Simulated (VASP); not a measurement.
In: single point with PBE

In:

```
CELL_PARAMETERS angstrom
-1.62833 1.62833 2.59231
1.62833 -1.62833 2.59231
1.62833 1.62833 -2.59231
ATOMIC_POSITIONS crystal
In 0.00000 0.00000 0.00000
```

```yaml
Program: VASP 6.6.1
Task: single point
Functional: PBE
Potentials_or_basis: VASP PAW PBE potentials, release 64 (In_d)
Cutoff: 520 eV
k_mesh: 20 × 20 × 20
Occupations: gaussian, width 0.15 eV
Spin: no spin polarisation
```

The pressure is 0.0 GPa and the band gap on the k mesh is zero (an odd number of electrons rules out a gap without spin polarisation).

Stress tensor (GPa, compression positive):
```
 0.06  0.00  0.00
 0.00  0.06  0.00
 0.00  0.00 -0.20
```

Levels at points of the mesh, in eV from the Fermi level:
```csv
k point,band 3,band 4,band 5,band 6,band 7,band 8,band 9,band 10
"(0.00, 0.00, 0.00)",-14.53,-14.51,-14.36,-9.20,10.12,10.12,10.27,11.58
"(0.50, 0.00, 0.00)",-14.51,-14.32,-14.27,-4.24,-3.14,6.69,9.26,10.39
"(0.50, 0.50, 0.00)",-14.32,-14.31,-14.19,-1.64,-1.49,3.16,3.88,6.61
"(0.50, 0.50, 0.50)",-14.29,-14.28,-14.28,-3.44,-2.71,5.04,5.04,8.37
```

It took 2.5 min on 1 thread of Intel(R) Xeon(R) Platinum 8488C (Sapphire Rapids), on a shared host, peak memory 0.32 GiB.

Caveat: spin-orbit coupling is left out, which moves the levels of the heavy elements.
